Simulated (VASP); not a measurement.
# HfSi2 in VASP: single point with PBE

Aim: the single point of HfSi2 with PBE.

All numbers are computed with VASP 6.6.1; they aren't measurements. Logs are shortened: lines on timing, memory, paths and dates and some standing lists are left out, and cuts for length are marked.

## 1. The cell of the first run

The cell holds a slab with vacuum, 24 atoms: a = 3.683 Å, b = 8.368 Å, c = 27.727 Å, α = 90.00°, β = 90.00°, γ = 102.71°.

## 2. Single point, PBE

INCAR

```
SYSTEM = HfSi2
PREC     = Accurate       ! precision mode
ENCUT    = 520            ! plane-wave cutoff, eV
EDIFF    = 1E-6           ! SCF threshold, eV
ISMEAR   = 0              ! smearing method
SIGMA    = 0.1            ! smearing width, eV
LREAL    = Auto         
LASPH    = .True.         ! aspherical terms in the spheres
NELM     = 80             ! most SCF steps
ALGO     = Fast           ! electronic algorithm
ISIF     = 2              ! what is computed and relaxed
LWAVE    = .False.        ! write WAVECAR
LCHARG   = .False.        ! write CHGCAR
LDIPOL   = .True.       
IDIPOL   = 3            
DIPOL    = 0.5 0.5 0.503
GGA      = PE             ! functional
ISYM     = 0            
NBANDS   = 90             ! bands
KPAR     = 4
```

KPOINTS

```
regular mesh
0
Gamma
  10 5 1
  0 0 0
```

POSCAR

```
HfSi2
1.0
    3.6826381087      0.0000000000      0.0000000000
   -1.8413190543      8.1625312873      0.0000000000
    0.0000000000      0.0000000000     27.7265484176
Si Hf
16 8
Direct
    0.8979229094      0.7957391013      0.2778905096
    0.1070696884      0.2140978576      0.3015750005
    0.3283624579      0.6566068597      0.3185513523
    0.8814427046      0.7628530645      0.3773891898
    0.0909475619      0.1818329573      0.3865386517
    0.2265838225      0.4531129131      0.4204961710
    0.4313102015      0.8625949216      0.4348164412
    0.9815167518      0.9630316879      0.4946065652
    0.1899101266      0.3798423977      0.5043444743
    0.3260375044      0.6520937228      0.5411230976
    0.5308823897      0.0618009545      0.5524822622
    0.0837245269      0.1674237717      0.6088133559
    0.2844363993      0.5689963220      0.6244438512
    0.4120412053      0.8242124975      0.6704679869
    0.6329779176      0.2660024685      0.6693806913
    0.1764144868      0.3527514035      0.7262616111
    0.4958719314      0.9917002977      0.3422522639
    0.7103467071      0.4205551656      0.3493409561
    0.5965744468      0.1931263746      0.4585892558
    0.8154050237      0.6307344955      0.4704101951
    0.6986895591      0.3974536079      0.5746679825
    0.9162820017      0.8326238765      0.5900221003
    0.7922974269      0.5847524189      0.6920407173
    0.0196028166      0.0393619985      0.6967182068
```

Potentials or basis: VASP PAW PBE potentials, release 64 (Si, Hf_pv).

Started as:

```console
cat potpaw_PBE.64/Si/POTCAR potpaw_PBE.64/Hf_pv/POTCAR > POTCAR
mpirun -np 4 vasp_std > vasp.out
```

OUTCAR:

```text
SYSTEM = HfSi2
   PREC = Accurate
   ENCUT = 520
   EDIFF = 1E-6
   ISMEAR = 0
   LREAL = Auto
   LASPH = .True.
   NELM = 80
   ISIF = 2
   GGA = PE
   ISYM = 0

 ion  position               nearest neighbor table
   1  0.898  0.796  0.278-   3 2.44   3 2.44   4 2.77  17 3.02  17 3.02
   2  0.107  0.214  0.302-   5 2.37  17 2.82  17 2.82  18 2.83  18 2.83
   3  0.328  0.657  0.319-   1 2.44   1 2.44   4 2.61   4 2.61  18 2.80  18 2.80  17 2.81
   4  0.881  0.763  0.377-   7 2.57   7 2.57   3 2.61   3 2.61   1 2.77  20 2.80  17 2.80  17 2.80
                            18 2.90
   5  0.091  0.182  0.387-   2 2.37   6 2.41  17 2.70  17 2.70  19 2.72  19 2.72  18 2.87  18 2.87

   6  0.227  0.453  0.420-   9 2.40   5 2.41  18 2.71  18 2.71  20 2.72  20 2.72  19 3.00  19 3.00
[... 11 lines left out ...]
  12  0.084  0.167  0.609-  11 2.56  11 2.56  15 2.62  15 2.62  24 2.65  22 2.78  21 2.79  21 2.80

  13  0.284  0.569  0.624-  10 2.41  14 2.44  23 2.63  23 2.63  21 2.69  21 2.69  22 2.99  22 2.99

  14  0.412  0.824  0.670-  13 2.44  24 2.65  24 2.65  23 2.75  23 2.75  22 2.89  22 2.89
  15  0.633  0.266  0.669-  16 2.53  16 2.53  12 2.62  12 2.62  23 2.68  24 2.72  24 2.72  21 2.84

  16  0.176  0.353  0.726-  15 2.53  15 2.53  24 2.69  23 2.81  23 2.81
  17  0.496  0.992  0.342-   5 2.70   5 2.70   7 2.77   4 2.80   4 2.80   3 2.81   2 2.82   2 2.82
                             1 3.02   1 3.02  18 3.51  19 3.62
  18  0.710  0.421  0.349-   6 2.71   6 2.71   3 2.80   3 2.80   2 2.83   2 2.83   5 2.87   5 2.87
                             4 2.90  17 3.51  19 3.55  20 3.77
  19  0.597  0.193  0.459-   9 2.71   9 2.71   5 2.72   5 2.72   7 2.78   8 2.81   8 2.81  11 2.82
                             6 3.00   6 3.00  18 3.55  20 3.59  17 3.62  21 3.62
  20  0.815  0.631  0.470-  10 2.70  10 2.70   6 2.72   6 2.72   8 2.79   4 2.80   7 2.82   7 2.82
                             9 2.91   9 2.91  21 3.46  19 3.59  22 3.70  18 3.77
  21  0.699  0.397  0.575-   9 2.69   9 2.69  13 2.69  13 2.69  12 2.79  12 2.80  11 2.81  15 2.84
                            10 2.93  10 2.93  20 3.46  22 3.58  23 3.60  19 3.62
  22  0.916  0.833  0.590-  10 2.72  10 2.72  12 2.78  11 2.82  11 2.82   8 2.85  14 2.89  14 2.89
                            13 2.99  13 2.99  24 3.41  23 3.48  21 3.58  20 3.70
  23  0.792  0.585  0.692-  13 2.63  13 2.63  15 2.68  14 2.75  14 2.75  16 2.81  16 2.81  22 3.48
                            21 3.60  24 3.71
  24  0.020  0.039  0.697-  14 2.65  14 2.65  12 2.65  16 2.69  15 2.72  15 2.72  22 3.41  23 3.71

IMPORTANT INFORMATION: All symmetrisations will be switched off!
NOSYMM: (Re-)initialisation of all symmetry stuff for point group C_1.

----------------------------------------------------------------------------------------

                                     Primitive cell

  volume of cell :     833.4503

  direct lattice vectors                    reciprocal lattice vectors
     3.682638109  0.000000000  0.000000000     0.271544466  0.061255508  0.000000000
    -1.841319054  8.162531287  0.000000000     0.000000000  0.122511016  0.000000000
     0.000000000  0.000000000 27.726548418     0.000000000  0.000000000  0.036066516

  length of vectors
     3.682638109  8.367638429 27.726548418     0.278367804  0.122511016  0.036066516

  position of ions in fractional coordinates (direct lattice)
     0.897922909  0.795739101  0.277890510
     0.107069688  0.214097858  0.301575001
     0.328362458  0.656606860  0.318551352
     0.881442705  0.762853064  0.377389190
     0.090947562  0.181832957  0.386538652
     0.226583822  0.453112913  0.420496171
[... 16 lines left out ...]
     0.792297427  0.584752419  0.692040717
     0.019602817  0.039361998  0.696718207

  ion indices of the primitive-cell ions
   primitive index   ion index
                 1           1
                 2           2
                 3           3
                 4           4
                 5           5
                 6           6
[... 16 lines left out ...]
                23          23
                24          24

----------------------------------------------------------------------------------------

 KPOINTS: regular mesh

Automatic generation of k-mesh.
 Grid dimensions read from file:
 generate k-points for:   10    5    1

 Generating k-lattice:

  Cartesian coordinates                     Fractional coordinates (reciprocal lattice)
     0.027154447  0.006125551  0.000000000     0.100000000  0.000000000  0.000000000
     0.000000000  0.024502203  0.000000000     0.000000000  0.200000000  0.000000000
     0.000000000  0.000000000  0.036066516     0.000000000  0.000000000  1.000000000

  Length of vectors
     0.027836780  0.024502203  0.036066516

  Shift w.r.t. Gamma in fractional coordinates (k-lattice)
     0.000000000  0.000000000  0.000000000
[... 21 lines left out ...]
      ... skipping the blow-up phase ...

 Subroutine IBZKPT returns following result:
 ===========================================

 Found     26 irreducible k-points:

 Following reciprocal coordinates:
            Coordinates               Weight
  0.000000  0.000000  0.000000      1.000000
  0.100000 -0.000000  0.000000      2.000000
  0.200000 -0.000000  0.000000      2.000000
  0.300000 -0.000000  0.000000      2.000000
  0.400000 -0.000000  0.000000      2.000000
  0.500000 -0.000000  0.000000      1.000000
[... 16 lines left out ...]
 -0.400000  0.400000  0.000000      2.000000
 -0.300000  0.400000  0.000000      2.000000
 [... further k-points ...]
   k-points           NKPTS =     26   k-points in BZ     NKDIM =     26   number of bands    NBANDS=     90
   number of dos      NEDOS =    301   number of ions     NIONS =     24
   total plane-waves  NPLWV = 376320
   dimension x,y,z NGX =    28 NGY =   64 NGZ =  210
   dimension x,y,z NGXF=    56 NGYF=  128 NGZF=  420
   ions per type =              16   8
   NGX,Y,Z   is equivalent  to a cutoff of  12.64, 12.72, 12.59 a.u.
   NGXF,Y,Z  is equivalent  to a cutoff of  25.28, 25.43, 25.18 a.u.
 SYSTEM =  HfSi2
   PREC   = accura    normal or accurate (medium, high low for compatibility)
   ISTART =      0    job   : 0-new  1-cont  2-samecut
   ICHARG =      2    charge: 1-file 2-atom 10-const
   ISPIN  =      1    spin polarized calculation?
   LNONCOLLINEAR =      F non collinear calculations
   LSORBIT =      F    spin-orbit coupling
   LASPH  =      T    aspherical Exc in radial PAW
   ENCUT  =  520.0 eV  38.22 Ry    6.18 a.u.   6.85 15.56 51.55*2*pi/ulx,y,z
   NELM   =     80;   NELMIN=  2; NELMDL= -5     # of ELM steps
   EDIFF  = 0.1E-05   stopping-criterion for ELM
   LREAL  =      T    real-space projection
   EDIFFG = 0.1E-04   stopping-criterion for IOM
   NSW    =      0    number of steps for IOM
   IBRION =     -1    ionic relax: 0-MD 1-quasi-New 2-CG
   NFREE  =      0    steps in history (QN), initial steepest desc. (CG)
   ISIF   =      2    stress and relaxation
   ISYM   =      0    0-nonsym 1-usesym 2-fastsym
   POTIM  = 0.5000    time-step for ionic-motion
   TEBEG  =    0.0;   TEEND  =   0.0 temperature during run
   PSTRESS=    0.0 pullay stress
   NELECT =     144.0000    total number of electrons
   NUPDOWN=      -1.0000    fix difference up-down
   EMIN   =  10.00;   EMAX   =-10.00  energy-range for DOS
   EFERMI =   0.00;   METHOD = LEGACY
   ISMEAR =     0;   SIGMA  =   0.10  broadening in eV -4-tet -1-fermi 0-gaus
   EFERMI_NEDOS =   21; number of points for ismear=-14 and -15
   IALGO  =     68    algorithm
   IMIX   =      4    mixing-type and parameters
     AMIX     =   0.40;   BMIX     =  1.00
     AMIX_MAG =   1.60;   BMIX_MAG =  1.00
  volume/ion in A,a.u.               =      34.73       234.35
  Fermi-wavevector in a.u.,A,eV,Ry     =   0.911806  1.723063 11.311749  0.831390
  Thomas-Fermi vector in A             =   2.036128
   LORBIT       =      0    0 simple, 1 ext, 2 COOP (PROOUT), +10 PAW based schemes
   GGA     = PE    functional components
   LHFCALC =     F    Hartree Fock is set to
   AEXX    =    0.0000 exact exchange contribution
   IVDW    =     0    specifies the selected vdW correction
   LEPSILON=     F    determine dielectric tensor
   LRPA    =     F    only Hartree local field effects (RPA)
 non-spin polarized calculation
 RMM-DIIS sequential band-by-band and
 Gauss-broadening in eV      SIGMA  =   0.10
  energy-cutoff  :      520.00
  volume of cell :      833.45
 maximum number of plane-waves:     22502
   NGX = 13   NGY = 31   NGZ =103

 dipolmoment           0.000000      0.000000      0.572285 electrons x Angstroem

 number of electron     144.0000006 magnetization

 dipolmoment           0.000000      0.000000     -0.094879 electrons x Angstroem

 Free energy of the ion-electron system (eV)
  ---------------------------------------------------
  ext. energy  EPLUGINS =         0.00000000
  ---------------------------------------------------
  free energy    TOTEN  =      -173.25332054 eV

  energy without entropy =     -173.20494192  energy(sigma->0) =     -173.22913123

 E-fermi :   1.6552     XC(G=0):  -6.0938

 val. band max:        1.6536161846   @ k =  -0.3000   0.2000   0.0000
 cond. band min:       1.6557732238   @ k =   0.4000  -0.0000   0.0000
 fundamental gap:      0.0021570392
 Fermi energy:         1.6552141760

 k-point     1 :       0.0000    0.0000    0.0000
  band No.  band energies     occupation
      1     -29.4532      2.00000
      2     -29.3577      2.00000
      3     -29.3098      2.00000
      4     -29.3019      2.00000
      5     -29.2666      2.00000
      6     -29.2114      2.00000
[... 2077 lines left out ...]
     83       3.3398      0.00000
     84       3.5733      0.00000

 [... further k-points ...]

 [bands above 84 left out]

------------------------ aborting loop because EDIFF is reached ----------------------------------------

 vacuum level on the upper side and lower side of the slab       (xc-potential included)        -0.358         0.184

  FORCE on cell =-STRESS in cart. coord.  units (eV):
  Direction    XX          YY          ZZ          XY          YZ          ZX
  --------------------------------------------------------------------------------------
  -------------------------------------------------------------------------------------
  Total       -5.5704617     -3.1086587     -0.3755878     -0.0058451     -0.0371399     -0.0039832
  in kB      -10.7083378     -5.9759082     -0.7220085     -0.0112363     -0.0713956     -0.0076571
  external PRESSURE =      -5.8020848 kB  Pullay stress =       0.0000000 kB

 VOLUME and BASIS-vectors are now :
 -----------------------------------------------------------------------------
  energy-cutoff  :      520.00
  volume of cell :      833.45
      direct lattice vectors                 reciprocal lattice vectors
     3.682638109  0.000000000  0.000000000     0.271544466  0.061255508  0.000000000
    -1.841319054  8.162531287  0.000000000     0.000000000  0.122511016  0.000000000
     0.000000000  0.000000000 27.726548418     0.000000000  0.000000000  0.036066516

 POSITION                                       TOTAL-FORCE (eV/Angst)
 -----------------------------------------------------------------------------------
      1.84152      6.49525      7.70494        -0.000074     -0.006695      0.016805
      0.00008      1.74758      8.36163         0.000947      0.002672      0.023668
      0.00022      5.35957      8.83233        -0.000559      0.007564      0.003565
      1.84138      6.22681     10.46370        -0.002067     -0.001255     -0.007996
      0.00011      1.48422     10.71738         0.000055      0.010223     -0.019171
      0.00010      3.69855     11.65891         0.000859     -0.019449     -0.003265
[... 16 lines left out ...]
      1.84103      4.77306     19.18790         0.000177      0.005709     -0.011700
     -0.00029      0.32129     19.31759         0.000265      0.001504     -0.008707
 -----------------------------------------------------------------------------------
    total drift:                                0.003197     -0.002715     -0.002903

  FREE ENERGIE OF THE ION-ELECTRON SYSTEM (eV)
  ---------------------------------------------------
  free  energy   TOTEN  =      -173.2533205380 eV

  energy  without entropy=     -173.2049419152  energy(sigma->0) =     -173.22913123

 vacuum level on the upper side and lower side of the slab         5.545         6.100
```

Run time: 46 min. Hardware: 4 MPI ranks of Oxide Virtual Turin-like, shared host; peak memory 1.6 GiB.

Results:

* Free energy: -173.2533 eV
* Largest force: 0.024 eV/Å
* Band gap on the k mesh: zero (bands 72 and 73 overlap by 0.33 eV)

Forces in eV/Å, atoms in the order of the input:
```
Si   0.000 -0.007  0.017
Si   0.001  0.003  0.024
Si  -0.001  0.008  0.004
Si  -0.002 -0.001 -0.008
Si   0.000  0.010 -0.019
Si   0.001 -0.019 -0.003
Si   0.000  0.002 -0.004
Si   0.001 -0.004  0.004
Si   0.002  0.019 -0.013
Si   0.000 -0.009  0.012
Si  -0.002 -0.003  0.004
Si   0.003 -0.012  0.005
Si   0.000  0.018  0.006
Si   0.000 -0.014 -0.016
Si   0.001  0.002  0.003
Si   0.000 -0.003 -0.011
Hf   0.000  0.002  0.004
Hf  -0.001 -0.005 -0.002
Hf  -0.001  0.006 -0.005
Hf  -0.001 -0.001  0.008
Hf   0.000  0.006  0.005
Hf   0.000 -0.005  0.008
Hf   0.000  0.006 -0.012
Hf   0.000  0.002 -0.009
```

Caveat: spin-orbit coupling is left out, which moves the levels of the heavy elements.
